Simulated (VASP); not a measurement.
# Ta2H (P6/mmm) in VASP: notebook

Ta2H is run at these levels: PBE; tasks: single point.

Program: VASP 6.6.1. These are calculated values, not measurements. Logs are shortened: lines on timing, memory, paths and dates and some standing lists are left out, and cuts for length are marked.

**1. The cell of the first run**

It takes space group P6/mmm (No. 191, hexagonal). Conventional cell: a = 2.736 Å, b = 2.736 Å, c = 5.214 Å, α = 90.00°, β = 90.00°, γ = 120.00°. Ta (site symmetry 6mm) has 1 H at 1.45 Å within 1.9 Å. H (site symmetry 6/mmm) has 2 Ta at 1.45 Å within 1.9 Å.

The cell was generated, and may not be a known phase.

**2. Single point, PBE**

The input, INCAR:

```
PREC     = Accurate       # precision mode
ENCUT    = 500            # plane-wave cutoff, eV
EDIFF    = 1E-6           # SCF threshold, eV
ISMEAR   = 0              # smearing method
SIGMA    = 0.1            # smearing width, eV
LREAL    = False          # projectors in reciprocal space
LASPH    = True           # aspherical terms in the spheres
NELM     = 120            # most SCF steps
ALGO     = Normal         # electronic algorithm
ISIF     = 2              # what is computed and relaxed
LWAVE    = False          # write WAVECAR
LCHARG   = True           # write CHGCAR
GGA      = PE             # functional
LELF     = True           # ELF
LVHAR    = True         
NBANDS   = 18             # bands
GGA_COMPAT= False
```

The input, KPOINTS:

```
regular mesh
0
Gamma
  6 6 4
```

The input, POSCAR:

```
Ta2H
1.0
    2.7355104900      0.0000000000      0.0000000000
   -1.3677552500      2.3690215800      0.0000000000
    0.0000000000      0.0000000000      5.2141632800
Ta H
2 1
Direct
    0.0000000000      0.0000000000      0.2223419400
    0.0000000000      0.0000000000      0.7776580600
    0.0000000000      0.0000000000      0.5000000000
```

Potentials or basis: VASP PAW PBE potentials, release 64 (Ta_pv, H).

Started as:

```
$ cat potpaw_PBE.64/Ta_pv/POTCAR potpaw_PBE.64/H/POTCAR > POTCAR
$ mpirun -np 1 vasp_std > vasp.out
```

OUTCAR:

```text
PREC = Accurate
   ENCUT = 500
   EDIFF = 1E-6
   ISMEAR = 0
   LREAL = False
   LASPH = True
   NELM = 120
   ISIF = 2
   GGA = PE

 ion  position               nearest neighbor table
   1  0.000  0.000  0.222-   3 1.45   2 2.32   2 2.90   2 3.59   2 3.59   2 3.59   2 3.59   2 3.59
                             2 3.59
   2  0.000  0.000  0.778-   3 1.45   1 2.32   1 2.90   1 3.59   1 3.59   1 3.59   1 3.59   1 3.59
                             1 3.59
   3  0.000  0.000  0.500-   1 1.45   2 1.45

  LATTYP: Found a hexagonal cell.
 ALAT       =     2.7355104900
 C/A-ratio  =     1.9061024621

  Lattice vectors:

 A1 = (   2.7355104900,   0.0000000000,   0.0000000000)
 A2 = (  -1.3677552500,   2.3690215800,   0.0000000000)
 A3 = (   0.0000000000,   0.0000000000,   5.2141632800)

Analysis of symmetry for initial positions (statically):
=====================================================================
 Subroutine PRICEL returns:
 Original cell was already a primitive cell.

 Routine SETGRP: Setting up the symmetry group for a
 hexagonal supercell.

 Subroutine GETGRP returns: Found 24 space group operations
 (whereof 24 operations were pure point group operations)
 out of a pool of 24 trial point group operations.

The static configuration has the point symmetry D_6h.

Analysis of symmetry for dynamics (positions and initial velocities):
=====================================================================
 Subroutine PRICEL returns:
 Original cell was already a primitive cell.

 Routine SETGRP: Setting up the symmetry group for a
 hexagonal supercell.

 Subroutine GETGRP returns: Found 24 space group operations
 (whereof 24 operations were pure point group operations)
 out of a pool of 24 trial point group operations.

The dynamic configuration has the point symmetry D_6h.

 Subroutine INISYM returns: Found 24 space group operations
 (whereof 24 operations are pure point group operations),
 and found     1 'primitive' translations

----------------------------------------------------------------------------------------

                                     Primitive cell

  volume of cell :      33.7903

  direct lattice vectors                    reciprocal lattice vectors
     2.735510490  0.000000000  0.000000000     0.365562480  0.211057597  0.000000000
    -1.367755250  2.369021580  0.000000000     0.000000000  0.422115192  0.000000000
     0.000000000  0.000000000  5.214163280     0.000000000  0.000000000  0.191785325

  length of vectors
     2.735510490  2.735510495  5.214163280     0.422115193  0.422115192  0.191785325

  position of ions in fractional coordinates (direct lattice)
     0.000000000  0.000000000  0.222341940
     0.000000000  0.000000000  0.777658060
     0.000000000  0.000000000  0.500000000

  ion indices of the primitive-cell ions
   primitive index   ion index
                 1           1
                 2           2
                 3           3

----------------------------------------------------------------------------------------

 KPOINTS: regular mesh

Automatic generation of k-mesh.
 Grid dimensions read from file:
 generate k-points for:    6    6    4

 Generating k-lattice:

  Cartesian coordinates                     Fractional coordinates (reciprocal lattice)
     0.060927080  0.035176266  0.000000000     0.166666667  0.000000000  0.000000000
     0.000000000  0.070352532  0.000000000     0.000000000  0.166666667  0.000000000
     0.000000000  0.000000000  0.047946331     0.000000000  0.000000000  0.250000000

  Length of vectors
     0.070352532  0.070352532  0.047946331

  Shift w.r.t. Gamma in fractional coordinates (k-lattice)
     0.000000000  0.000000000  0.000000000

 Subroutine IBZKPT returns following result:
 ===========================================

 Found     21 irreducible k-points:

 Following reciprocal coordinates:
            Coordinates               Weight
  0.000000  0.000000  0.000000      1.000000
  0.166667 -0.000000  0.000000      6.000000
  0.333333 -0.000000  0.000000      6.000000
  0.500000 -0.000000  0.000000      3.000000
  0.166667  0.166667  0.000000      6.000000
  0.333333  0.166667  0.000000     12.000000
[... 13 lines left out ...]
  0.333333  0.166667  0.500000     12.000000
  0.333333  0.333333  0.500000      2.000000
   k-points           NKPTS =     21   k-points in BZ     NKDIM =     21   number of bands    NBANDS=     18
   number of dos      NEDOS =    301   number of ions     NIONS =      3
   total plane-waves  NPLWV =  16000
   dimension x,y,z NGX =    20 NGY =   20 NGZ =   40
   dimension x,y,z NGXF=    40 NGYF=   40 NGZF=   80
   ions per type =               2   1
   NGX,Y,Z   is equivalent  to a cutoff of  12.15, 12.15, 12.75 a.u.
   NGXF,Y,Z  is equivalent  to a cutoff of  24.31, 24.31, 25.51 a.u.
 SYSTEM =  unknown system
   PREC   = accura    normal or accurate (medium, high low for compatibility)
   ISTART =      0    job   : 0-new  1-cont  2-samecut
   ICHARG =      2    charge: 1-file 2-atom 10-const
   ISPIN  =      1    spin polarized calculation?
   LNONCOLLINEAR =      F non collinear calculations
   LSORBIT =      F    spin-orbit coupling
   LASPH  =      T    aspherical Exc in radial PAW
   ENCUT  =  500.0 eV  36.75 Ry    6.06 a.u.   4.99  4.99  9.51*2*pi/ulx,y,z
   NELM   =    120;   NELMIN=  2; NELMDL= -5     # of ELM steps
   EDIFF  = 0.1E-05   stopping-criterion for ELM
   LREAL  =      F    real-space projection
   EDIFFG = 0.1E-04   stopping-criterion for IOM
   NSW    =      0    number of steps for IOM
   IBRION =     -1    ionic relax: 0-MD 1-quasi-New 2-CG
   NFREE  =      0    steps in history (QN), initial steepest desc. (CG)
   ISIF   =      2    stress and relaxation
   ISYM   =      2    0-nonsym 1-usesym 2-fastsym
   POTIM  = 0.5000    time-step for ionic-motion
   TEBEG  =    0.0;   TEEND  =   0.0 temperature during run
   PSTRESS=    0.0 pullay stress
   NELECT =      23.0000    total number of electrons
   NUPDOWN=      -1.0000    fix difference up-down
   EMIN   =  10.00;   EMAX   =-10.00  energy-range for DOS
   EFERMI =   0.00;   METHOD = LEGACY
   ISMEAR =     0;   SIGMA  =   0.10  broadening in eV -4-tet -1-fermi 0-gaus
   EFERMI_NEDOS =   21; number of points for ismear=-14 and -15
   IALGO  =     38    algorithm
   IMIX   =      4    mixing-type and parameters
     AMIX     =   0.40;   BMIX     =  1.00
     AMIX_MAG =   1.60;   BMIX_MAG =  1.00
  volume/ion in A,a.u.               =      11.26        76.01
  Fermi-wavevector in a.u.,A,eV,Ry     =   1.440080  2.721358 28.216195  2.073832
  Thomas-Fermi vector in A             =   2.558864
   LORBIT       =      0    0 simple, 1 ext, 2 COOP (PROOUT), +10 PAW based schemes
   GGA     = PE    functional components
   LHFCALC =     F    Hartree Fock is set to
   AEXX    =    0.0000 exact exchange contribution
   IVDW    =     0    specifies the selected vdW correction
   LEPSILON=     F    determine dielectric tensor
   LRPA    =     F    only Hartree local field effects (RPA)
 non-spin polarized calculation
 Gauss-broadening in eV      SIGMA  =   0.10
  energy-cutoff  :      500.00
  volume of cell :       33.79
 maximum number of plane-waves:       876
 NGX is ok and might be reduce to    20
   NGX =  9   NGY =  9   NGZ = 19

 number of electron      22.9999994 magnetization

 Free energy of the ion-electron system (eV)
  ---------------------------------------------------
  ext. energy  EPLUGINS =         0.00000000
  ---------------------------------------------------
  free energy    TOTEN  =       -21.46373774 eV

  energy without entropy =      -21.45961470  energy(sigma->0) =      -21.46167622

 E-fermi :   6.8080     XC(G=0): -13.0651

 val. band max:        6.7905551377   @ k =   0.5000  -0.0000   0.5000
 cond. band min:       6.9235126306   @ k =   0.1667   0.1667   0.0000
 fundamental gap:      0.1329574929
 Fermi energy:         6.8079582307

 k-point     1 :       0.0000    0.0000    0.0000
  band No.  band energies     occupation
      1     -29.3911      2.00000
      2     -26.5462      2.00000
      3     -26.4310      2.00000
      4     -26.4310      2.00000
      5     -26.1370      2.00000
      6     -26.1370      2.00000
[... 10 lines left out ...]
     17      14.0597      0.00000
     18      14.0597      0.00000

 k-point     2 :       0.1667   -0.0000    0.0000
  band No.  band energies     occupation
      1     -29.3095      2.00000
      2     -26.9185      2.00000
      3     -26.5860      2.00000
      4     -26.5379      2.00000
      5     -26.4929      2.00000
      6     -26.2371      2.00000
[... 10 lines left out ...]
     17      12.2449      0.00000
     18      13.7763      0.00000

 k-point     3 :       0.3333   -0.0000    0.0000
  band No.  band energies     occupation
      1     -29.1424      2.00000
      2     -27.8104      2.00000
      3     -27.4107      2.00000
      4     -26.7455      2.00000
      5     -26.4318      2.00000
      6     -26.3916      2.00000
[... 10 lines left out ...]
     17      12.6965      0.00000
     18      13.2994      0.00000

 k-point     4 :       0.5000   -0.0000    0.0000
  band No.  band energies     occupation
      1     -29.0566      2.00000
      2     -28.2228      2.00000
      3     -27.7959      2.00000
      4     -26.8464      2.00000
      5     -26.5266      2.00000
      6     -26.3394      2.00000
[... 10 lines left out ...]
     17      14.7121      0.00000
     18      15.1929      0.00000

 k-point     5 :       0.1667    0.1667    0.0000
  band No.  band energies     occupation
      1     -29.1848      2.00000
      2     -27.5098      2.00000
      3     -27.1315      2.00000
      4     -26.7924      2.00000
      5     -26.4733      2.00000
      6     -26.4175      2.00000
[... 10 lines left out ...]
     17      12.5793      0.00000
     18      13.0369      0.00000

 k-point     6 :       0.3333    0.1667    0.0000
  band No.  band energies     occupation
      1     -29.0571      2.00000
      2     -28.0071      2.00000
      3     -27.5955      2.00000
      4     -27.1016      2.00000
      5     -26.7603      2.00000
      6     -26.3394      2.00000
[... 10 lines left out ...]
     17      14.0243      0.00000
     18      15.7231      0.00000

 k-point     7 :       0.3333    0.3333    0.0000
  band No.  band energies     occupation
      1     -29.0142      2.00000
      2     -27.7016      2.00000
      3     -27.7016      2.00000
      4     -27.3138      2.00000
      5     -27.3138      2.00000
      6     -26.3133      2.00000
[... 10 lines left out ...]
     17      14.6156      0.00000
     18      15.4489      0.00000

 k-point     8 :       0.0000    0.0000    0.2500
  band No.  band energies     occupation
      1     -29.1503      2.00000
      2     -26.8848      2.00000
      3     -26.4162      2.00000
      4     -26.4162      2.00000
      5     -26.1527      2.00000
      6     -26.1527      2.00000
[... 10 lines left out ...]
     17      13.1676      0.00000
     18      13.1676      0.00000
[... 166 lines left out ...]
     17      10.0720      0.00000
     18      11.7257      0.00000

 k-point    17 :       0.3333   -0.0000    0.5000
  band No.  band energies     occupation
      1     -28.5907      2.00000
      2     -27.7572      2.00000
      3     -27.4693      2.00000
      4     -27.1168      2.00000
      5     -26.7104      2.00000
      6     -26.4690      2.00000
[... 10 lines left out ...]
     17      11.9415      0.00000
     18      12.6829      0.00000

 k-point    18 :       0.5000   -0.0000    0.5000
  band No.  band energies     occupation
      1     -28.5121      2.00000
      2     -28.1666      2.00000
      3     -27.8568      2.00000
      4     -27.0530      2.00000
      5     -26.8102      2.00000
      6     -26.5649      2.00000
[... 10 lines left out ...]
     17      14.6067      0.00000
     18      15.0790      0.00000

 k-point    19 :       0.1667    0.1667    0.5000
  band No.  band energies     occupation
      1     -28.6288      2.00000
      2     -27.4604      2.00000
      3     -27.2108      2.00000
      4     -27.1248      2.00000
      5     -26.7562      2.00000
      6     -26.5116      2.00000
[... 10 lines left out ...]
     17      11.5608      0.00000
     18      12.4960      0.00000

 k-point    20 :       0.3333    0.1667    0.5000
  band No.  band energies     occupation
      1     -28.5132      2.00000
      2     -27.9530      2.00000
      3     -27.6537      2.00000
      4     -27.0613      2.00000
      5     -27.0529      2.00000
      6     -26.8028      2.00000
[... 10 lines left out ...]
     17      16.0774      0.00000
     18      16.7865      0.00000

 k-point    21 :       0.3333    0.3333    0.5000
  band No.  band energies     occupation
      1     -28.4740      2.00000
      2     -27.6527      2.00000
      3     -27.6527      2.00000
      4     -27.3663      2.00000
      5     -27.3663      2.00000
      6     -27.0197      2.00000
[... 10 lines left out ...]
     17      15.5177      0.00000
     18      15.9114      0.00000

------------------------ aborting loop because EDIFF is reached ----------------------------------------

  FORCE on cell =-STRESS in cart. coord.  units (eV):
  Direction    XX          YY          ZZ          XY          YZ          ZX
  --------------------------------------------------------------------------------------
  -------------------------------------------------------------------------------------
  Total        8.6198271      8.6198271     34.3483818     -0.0000000     -0.0000000     -0.0000000
  in kB      408.7117363    408.7117375   1628.6390200     -0.0000009     -0.0000000     -0.0000000
  external PRESSURE =     815.3541646 kB  Pullay stress =       0.0000000 kB

 VOLUME and BASIS-vectors are now :
 -----------------------------------------------------------------------------
  energy-cutoff  :      500.00
  volume of cell :       33.79
      direct lattice vectors                 reciprocal lattice vectors
     2.735510490  0.000000000  0.000000000     0.365562480  0.211057597  0.000000000
    -1.367755250  2.369021580  0.000000000     0.000000000  0.422115192  0.000000000
     0.000000000  0.000000000  5.214163280     0.000000000  0.000000000  0.191785325

 POSITION                                       TOTAL-FORCE (eV/Angst)
 -----------------------------------------------------------------------------------
      0.00000      0.00000      1.15933         0.000000      0.000000     -0.291235
      0.00000      0.00000      4.05484         0.000000      0.000000      0.291235
      0.00000      0.00000      2.60708        -0.000000     -0.000000      0.000000
 -----------------------------------------------------------------------------------
    total drift:                                0.000000      0.000000     -0.000000

  FREE ENERGIE OF THE ION-ELECTRON SYSTEM (eV)
  ---------------------------------------------------
  free  energy   TOTEN  =       -21.4637377421 eV

  energy  without entropy=      -21.4596146956  energy(sigma->0) =      -21.46167622
```

Wall time 11 s (1 thread of Intel Xeon (Emerald Rapids), shared host); peak memory 0.15 GiB.

What came out:

- Free energy: -21.4637 eV
- Pressure: 81.5 GPa
- Largest force: 0.291 eV/Å
- Band gap on the k mesh: zero (an odd number of electrons rules out a gap without spin polarisation)

Forces in eV/Å, atoms in the order of the input:
```
Ta   0.000  0.000 -0.291
Ta   0.000  0.000  0.291
H    0.000  0.000  0.000
```

Stress tensor (GPa, compression positive):
```
 40.87   0.00   0.00
  0.00  40.87   0.00
  0.00   0.00 162.86
```

Levels at points of the mesh, in eV from the Fermi level:
| k point | band 8 | band 9 | band 10 | band 11 | band 12 | band 13 | band 14 | band 15 |
| --- | --- | --- | --- | --- | --- | --- | --- | --- |
| (0.00, 0.00, 0.00) | -6.75 | -4.67 | -0.13 | 0.24 | 0.24 | 1.56 | 1.56 | 2.01 |
| (0.50, 0.00, 0.00) | -5.78 | -5.04 | -3.08 | 0.27 | 0.82 | 2.20 | 5.25 | 6.17 |
| (0.00, 0.00, 0.50) | -7.26 | -4.96 | -1.81 | 0.47 | 0.47 | 1.26 | 1.26 | 3.06 |
| (0.50, 0.00, 0.50) | -4.77 | -4.36 | -3.60 | -2.79 | -0.02 | 1.44 | 3.64 | 4.87 |

Caveat: the k points lie up to 0.44 Å⁻¹ apart, too coarse for converged energies and pressures of a metal; spin-orbit coupling is left out, which moves the levels of the heavy elements.

(Continued in part 2 of 2.)

The gap in the log of VASP goes by the Fermi energy; the results here count the filled bands.